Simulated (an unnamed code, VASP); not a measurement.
## CsBr in VASP and in the unnamed code

```
Cs Br
1.0
     4.47540    0.00000    0.00000
     0.00000    4.47540    0.00000
     0.00000    0.00000    4.47540
Cs Br
1 1
Direct
  0.00000 0.00000 0.00000
  0.50000 0.50000 0.50000
```

Alike in both runs: task single point; functional PBE; k mesh 6 × 6 × 6; occupations gaussian, width 0.02 eV; no spin polarisation.

```csv
,VASP,unnamed code
version,VASP 6.6.1,unnamed code
potentials or method,"VASP PAW PBE potentials, release 64 (Cs_sv, Br), cutoff 500 eV","scalar-relativistic, plane waves, PAW"
valence electrons in the cell,16,16
```

The unnamed code gave:

```
gap on the k mesh at the Fermi level (eV) : 4.05
least direct gap on the mesh (eV)         : 4.09
pressure (GPa)                            : -0.6
```

Task: Which values does VASP return?

Result: gap on the k mesh at the Fermi level (eV): 4.04; least direct gap on the mesh (eV): 4.08; pressure (GPa): -0.6.

Spin-orbit coupling is off throughout.

Time and hardware:

- unnamed code: 1.1 s of wall time on 1 thread of an AMD EPYC 7R43 (Zen 3), started by `dft run input.yaml --threads 1 --pin off --max-ram 2560MiB --backend cpu --events-out ev --progress --plain --runs-dir out`.

Each run was timed once on a shared host, so it is rough. A time includes anything else that the run computed. The unnamed code was a development build. These times show the scale of the cost.
